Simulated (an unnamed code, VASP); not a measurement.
# BN: VASP beside the unnamed code

```
B N
1.0
     2.21463    0.00000    0.00000
    -1.10732    2.15498    0.00000
     0.00000    0.00000    6.97137
B N
2 2
Direct
  0.32075 0.64151 0.25000
  0.67925 0.35849 0.75000
  0.35701 0.71401 0.75000
  0.64299 0.28599 0.25000
```

Change from the starting cell: normal strain along x -0.1100, normal strain along z +0.0733.

Alike in both runs: functional LDA; k mesh 12 × 12 × 4; occupations gaussian, width 0.05 eV; no spin polarisation.

The unnamed code relaxed the structure, and its values are those at the end. VASP's run is a single point on that final structure, the one shown.

```csv
,VASP,unnamed code
version,VASP 6.6.1,unnamed code
potentials or method,"VASP PAW LDA potentials, release 64 (B, N), cutoff 520 eV","scalar-relativistic, plane waves, PAW"
valence electrons in the cell,16,16
```

|  | VASP | unnamed code | unnamed code less VASP |
| --- | --- | --- | --- |
| gap on the k mesh at the Fermi level (eV) | 3.54 | 3.55 | +0.011 |
| least direct gap on the mesh (eV) | 4.11 | 4.13 | +0.013 |
| pressure (GPa) | 52.8 | 52.2 | -0.59 |
| rms of the force components (eV/Å) | 0.007 | 0.000 | -0.0063 |

LDA's correlation is that of Perdew and Zunger in VASP and of Perdew and Wang (1992) in the unnamed code. Both programs put the cell under a high pressure, so it lies far from rest at this level. The unnamed code's warnings: stress scf threshold loose.

Cost of the runs:

- unnamed code: 10 s of wall time on 1 thread of an Intel Xeon 6975P-C (Granite Rapids), started by `dft run input.yaml --threads 1 --pin off --max-ram 2048MiB --backend cpu --events-out ev --progress --plain --runs-dir out`.

Each run was timed once on a shared host, so it is rough. The unnamed code's time covers its whole relaxation, of 5 steps. The unnamed code was a development build.
